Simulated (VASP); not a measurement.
# Be16C (a cell with a defect) in VASP: notebook, part 2 of 2

VASP 6.6.1. Earlier steps stand in the parts before.

### 3 Single point, PBEsol

The input, INCAR:

```
SYSTEM = Be16C
  ALGO = Normal
  EDIFF = 1E-6
  ENCUT = 520
  GGA = PS
  ISIF = 2
  ISMEAR = 0
  LASPH = .True.
  LCHARG = .False.
  LREAL = Auto
  LWAVE = .False.
  NBANDS = 32
  NELM = 100
  PREC = Accurate
  SIGMA = 0.15
```

The input, KPOINTS:

```
k-points
0
Gamma
  5 6 4
  0 0 0
```

The input, POSCAR:

```
Be16C
1.0
   -2.2900000000     -3.9663960000      0.0000000000
    3.4350000000     -1.9831980000      0.0000000000
    0.0000000000      0.0000000000      7.1768600000
Be C
16 1
Direct
    0.7350665241      0.4953590510     -0.0116870052
    0.4632870246      0.3460961532      0.2323744646
    0.7638947822      0.4644230135      0.5043337894
    0.4960489333      0.3352733791      0.7479323827
    0.4858848969     -0.0046636350     -0.0057098787
    0.2509730104      0.8193910317      0.2493325772
    0.4981688523      0.0161582742      0.4878449628
    0.2485192762      0.8425715117      0.7537386824
    0.2293414378      0.5181036077     -0.0039599491
    0.0499973873      0.3566212567      0.2624919533
    0.2700227527      0.5415519952      0.5078068961
    0.0035323015      0.3347560322      0.7556254407
   -0.0034368442      0.0061501097      0.0087029704
    0.7499849225      0.7683180415      0.2420592014
    0.0105033427      0.0039151833      0.4979502178
    0.7489059583      0.8310735501      0.7505563714
    0.7544699284      0.1589546248      0.3289856567
```

Potentials or basis: VASP PAW PBE potentials, release 64 (Be, C).

Started as:

```bash
cat potpaw_PBE.64/Be/POTCAR potpaw_PBE.64/C/POTCAR > POTCAR
mpirun -np 1 vasp_std > vasp.out
```

OUTCAR:

```text
SYSTEM = Be16C
   EDIFF = 1E-6
   ENCUT = 520
   GGA = PS
   ISIF = 2
   ISMEAR = 0
   LASPH = .True.
   LREAL = Auto
   NELM = 100
   PREC = Accurate

 ion  position               nearest neighbor table
   1  0.735  0.495  0.988-  14 2.12   4 2.14  16 2.17  12 2.17   2 2.23   9 2.27  13 2.28   5 2.29
                             5 2.29   9 2.32  13 2.36
   2  0.463  0.346  0.232-  17 1.68  10 1.91   6 2.12   9 2.12  14 2.13   5 2.21   1 2.23   7 2.26
                            11 2.30   6 2.31
   3  0.764  0.464  0.504-  17 1.75  15 2.15   7 2.16  12 2.17   4 2.20  10 2.22  14 2.24  11 2.28
                            16 2.29  11 2.34
   4  0.496  0.335  0.748-   1 2.14  11 2.17   3 2.20   5 2.22   7 2.26  12 2.26   8 2.26   9 2.28
                            16 2.28   8 2.31  16 2.31  12 2.32
   5  0.486  0.995  0.994-   8 2.13   2 2.21  16 2.22   4 2.22   9 2.23   6 2.23  13 2.24   1 2.29
                             1 2.29  14 2.33  13 2.34   9 2.38
   6  0.251  0.819  0.249-  10 2.06   2 2.12  11 2.16   9 2.18   7 2.20  13 2.21  15 2.22   5 2.23
                            14 2.30  14 2.30   2 2.31  10 2.32
   7  0.498  0.016  0.488-  17 1.73  11 2.16   3 2.16   6 2.20  15 2.24   4 2.26   2 2.26  14 2.33
                            16 2.33   8 2.33  11 2.34  15 2.35
   8  0.249  0.843  0.754-   5 2.13  11 2.13   9 2.17  15 2.23  12 2.25  13 2.26   4 2.26  16 2.29
                            16 2.29  12 2.31   4 2.31   7 2.33
[... 1033 lines left out ...]
 [... further k-points ...]

 [bands above 30 left out]

------------------------ aborting loop because EDIFF is reached ----------------------------------------

  FORCE on cell =-STRESS in cart. coord.  units (eV):
  Direction    XX          YY          ZZ          XY          YZ          ZX
  --------------------------------------------------------------------------------------
  -------------------------------------------------------------------------------------
  Total        4.8718234      7.4784066      6.5959376      0.6776023     -1.7971530      1.4125142
  in kB       59.8695638     91.9017181     81.0571061      8.3270165    -22.0851119     17.3583071
  external PRESSURE =      77.6094627 kB  Pullay stress =       0.0000000 kB

 VOLUME and BASIS-vectors are now :
 -----------------------------------------------------------------------------
  energy-cutoff  :      520.00
  volume of cell :      130.38
      direct lattice vectors                 reciprocal lattice vectors
    -2.290000000 -3.966396000  0.000000000    -0.109170306 -0.189088533  0.000000000
     3.435000000 -1.983198000  0.000000000     0.218340611 -0.126059022  0.000000000
     0.000000000  0.000000000  7.176860000     0.000000000  0.000000000  0.139336702

 POSITION                                       TOTAL-FORCE (eV/Angst)
 -----------------------------------------------------------------------------------
      0.01826     -3.89796      7.09298         0.070126     -0.199109     -0.127087
      0.12791     -2.52396      1.66772        -0.394369     -0.132136      0.083942
     -0.15403     -3.95095      3.61953         0.028112      0.128993      0.027825
      0.01571     -2.63244      5.36781         0.066544     -0.006611      0.024722
      2.30630     -3.90116      7.13588        -0.036588     -0.055478     -0.151260
      2.23988     -2.62047      1.78943        -0.081084      0.020332     -0.123142
[... 9 lines left out ...]
      1.13974     -4.61864      5.38664         0.000562      0.019582     -0.050300
     -1.18173     -3.30777      2.36108        -0.078657     -0.013508      1.539142
 -----------------------------------------------------------------------------------
    total drift:                               -0.000098      0.004384     -0.001968

  FREE ENERGIE OF THE ION-ELECTRON SYSTEM (eV)
  ---------------------------------------------------
  free  energy   TOTEN  =       -69.5695498351 eV

  energy  without entropy=      -69.5403115995  energy(sigma->0) =      -69.55493072
```

stdout:

```text
POSCAR found type information on POSCAR BeC
 POSCAR found :  2 types and      17 ions
 scaLAPACK will be used
 -----------------------------------------------------------------------------
|                                                                             |
|                                                                             |
|     You enforced a specific xc type in the INCAR file but a different       |
|     I HOPE YOU KNOW WHAT YOU ARE DOING!                                     |
|                                                                             |
 -----------------------------------------------------------------------------

 LDA part: xc-table for (Slater+PW92), standard interpolation
 POSCAR, INCAR and KPOINTS ok, starting setup
 FFT: planning ... GRIDC
 FFT: planning ... GRID_SOFT
 FFT: planning ... GRID
 WAVECAR not read
 entering main loop
```

It took 8.9 min on 1 thread of Oxide Virtual Turin-like, shared host; peak memory 0.29 GiB.

What came out:

```yaml
Free_energy: -69.5695 eV
Pressure: 7.8 GPa
Largest_force: 1.541 eV/Å
Band_gap_on_the_k_mesh: zero (bands 18 and 19 overlap by 0.98 eV)
```

Forces in eV/Å, atoms in the order of the input:
```
Be   0.070 -0.199 -0.127
Be  -0.394 -0.132  0.084
Be   0.028  0.129  0.028
Be   0.067 -0.007  0.025
Be  -0.037 -0.055 -0.151
Be  -0.081  0.020 -0.123
Be   0.167  0.220  0.274
Be   0.031  0.018 -0.018
Be  -0.271 -0.047 -0.083
Be  -0.018  0.208 -0.440
Be   0.150  0.088 -0.048
Be   0.033 -0.011 -0.108
Be  -0.136 -0.070 -0.452
Be   0.377 -0.171 -0.241
Be   0.093  0.003 -0.109
Be   0.001  0.020 -0.050
C   -0.079 -0.014  1.539
```

Stress tensor (GPa, compression positive):
```
 5.99  0.83  1.74
 0.83  9.19 -2.21
 1.74 -2.21  8.11
```

Caveat: the PAW data sets were made with another functional, which shifts forces and pressure a little.
